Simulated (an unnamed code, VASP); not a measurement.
## One calculation of Be, two programs

File INCAR:

```
SYSTEM = Be
PREC = Accurate
ENCUT = 520
EDIFF = 1E-6
ISMEAR = 0
SIGMA = 0.15
LREAL = .FALSE.
LASPH = .TRUE.
NELM = 60
ALGO = Fast
ISIF = 2
LWAVE = .FALSE.
LCHARG = .TRUE.
GGA = PE
IVDW = 12
LELF = .TRUE.
LVHAR = .TRUE.
NBANDS = 9
```

Contents of KPOINTS:

```
regular mesh
0
G
  24 24 12
  0 0 0
```

Contents of POSCAR:

```
Be
1.0
    2.1588417127      0.0000000000      0.0000000000
   -1.0794208564      1.8696117660      0.0000000000
    0.0000000000      0.0000000000      3.4126027556
Be
2
Direct
    0.2705566141      0.6666666667      0.2500000000
    0.7294433859      0.3333333333      0.7500000000
```

Input for the unnamed code:

```yaml
crystal:
  lattice:
    - [2.1588417127, 0.0, 0.0]
    - [-1.0794208564, 1.869611766, 0.0]
    - [0.0, 0.0, 3.4126027556]
  atoms:
    - { symbol: Be, position: [0.2705566141, 0.6666666667, 0.25] }
    - { symbol: Be, position: [0.7294433859, 0.3333333333, 0.75] }
basis:
  ecutwfc: 520.0
kpoints:
  mp_grid: { grid: [24, 24, 12] }
hamiltonian:
  xc: pbe
  dispersion: d3bj
scf:
  occupations: { method: gaussian, width: 0.15 }
output:
  forces: true
  stress: true
  eigenvalues: true
```

Change from the starting cell: mode 4 frozen in at -0.139 Å, equal normal strain along x, y and z -0.0250.

Alike in both runs: task single point; functional PBE; dispersion D3(BJ); k mesh 24 × 24 × 12; occupations gaussian, width 0.15 eV; no spin polarisation.

|  | VASP | unnamed code |
| --- | --- | --- |
| version | VASP 6.6.1 | unnamed code |
| potentials or method | VASP PAW PBE potentials, release 64 (Be) | scalar-relativistic, plane waves, PAW |
| plane-wave cutoff (eV) | 520 | 520 |
| valence electrons in the cell | 4 | 4 |

```tsv
	VASP	unnamed code	unnamed code less VASP
gap on the k mesh at the Fermi level (eV)	none	none	-
pressure (GPa)	13.5	13.3	-0.24
traceless stress, the component that is largest in VASP (GPa)	10.05	10.02	-0.031
rms of the force components (eV/Å)	0.681	0.681	+0.0002
```

Atom by atom the forces differ by 0.000 eV/Å (rms over components). A gap of «none» marks a metal or a gap that the smearing closes.

Run times:

- unnamed code: 15 s of wall time on 1 thread of an Arm Neoverse V1, started by `dft run input.yaml --threads 1 --pin off --max-ram 2048MiB --backend cpu --events-out ev --progress --plain --runs-dir out`.

Each time is that of a single run on a shared host, so it is rough. A run may also have computed things that aren't shown. The unnamed code was a development build. These times show the scale of the cost.
